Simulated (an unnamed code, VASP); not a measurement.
**Two plane-wave programs on BaZrO3**

File POSCAR:

```
BaZrO3
1.0
    4.1913400000      0.0000000000      0.0000000000
    0.0000000000      4.1913400000      0.0000000000
    0.0000000000      0.0000000000      4.1913400000
Ba Zr O
1 1 3
Direct
    0.0000000000      0.0000000000      0.0000000000
    0.5000000000      0.5000000000      0.5000000000
    0.5000000000      0.5000000000      0.0000000000
    0.5000000000      0.0000000000      0.5000000000
    0.0000000000      0.5000000000      0.5000000000
```

INCAR.step1

```
PREC     = Accurate       # precision mode
ENCUT    = 520            # plane-wave cutoff, eV
EDIFF    = 1E-5           # SCF threshold, eV
ISMEAR   = 0              # smearing method
SIGMA    = 0.01           # smearing width, eV
LREAL    = F              # projectors in reciprocal space
LASPH    = T              # aspherical terms in the spheres
NELM     = 100            # most SCF steps
ALGO     = Normal         # electronic algorithm
ISIF     = 2              # what is computed and relaxed
LWAVE    = T              # write WAVECAR
LCHARG   = F              # write CHGCAR
GGA      = PE             # functional
NBANDS   = 28             # bands
```

File INCAR.step2:

```
PREC     = Accurate       # precision mode
ENCUT    = 520            # plane-wave cutoff, eV
EDIFF    = 1E-6           # SCF threshold, eV
ISMEAR   = 0              # smearing method
SIGMA    = 0.01           # smearing width, eV
LREAL    = F              # projectors in reciprocal space
LASPH    = T              # aspherical terms in the spheres
NELM     = 100            # most SCF steps
ALGO     = Normal         # electronic algorithm
ISIF     = 2              # what is computed and relaxed
LWAVE    = F              # write WAVECAR
LCHARG   = F              # write CHGCAR
GGA      = PE             # functional
LHFCALC  = T              # exact exchange
AEXX     = 0.25           # exact-exchange fraction
PRECFOCK = Fast         
ISTART   = 1            
NBANDS   = 28             # bands
```

The input KPOINTS:

```
Automatic mesh
0
Gamma
  4 4 4
```

File input:

```
crystal:
  lattice:
    - [4.19134, 0.0, 0.0]
    - [0.0, 4.19134, 0.0]
    - [0.0, 0.0, 4.19134]
  atoms:
    - { symbol: Ba, position: [0.0, 0.0, 0.0] }
    - { symbol: Zr, position: [0.5, 0.5, 0.5] }
    - { symbol: O, position: [0.5, 0.5, 0.0] }
    - { symbol: O, position: [0.5, 0.0, 0.5] }
    - { symbol: O, position: [0.0, 0.5, 0.5] }
kpoints:
  mp_grid: { grid: [4, 4, 4] }
  band_path:
    path: [[0.0, 0.0, 0.0], [0.0, 0.5, 0.0], [0.5, 0.5, 0.0], [0.5, 0.5, 0.5]]
    npoints: 1
hamiltonian:
  xc: pbe0
scf:
  occupations: { method: fixed }
  n_extra_bands: 5
output:
  forces: true
  stress: true
  eigenvalues: true
```

Alike in both runs: functional PBE0; k mesh 4 × 4 × 4; no spin polarisation.

```csv
,VASP,unnamed code
version,VASP 6.6.1,unnamed code
potentials or method,"VASP PAW PBE potentials, release 64 (Ba_sv, Zr_sv, O)",unnamed-code PAW
plane-wave cutoff (eV),520,420
occupations,"gaussian, width 0.01 eV",fixed
valence electrons in the cell,40,40
task,single point,band structure
```

|  | VASP | unnamed code | unnamed code less VASP |
| --- | --- | --- | --- |
| gap on the k mesh at the Fermi level (eV) | 5.44 | 5.47 | +0.031 |
| least direct gap on the mesh (eV) | 5.72 | 5.73 | +0.007 |
| pressure (GPa) | 1.1 | 0.1 | -0.96 |

Spin-orbit coupling is off throughout.

Run times:

- unnamed code: 15 s of wall time on 1 NVIDIA H100 GPU, with 2 threads of an AMD EPYC 7R13 (Zen 3).

Each run was timed once on a host shared with other jobs, which can slow it. A run may also have computed things that aren't shown. The unnamed code was a development build.
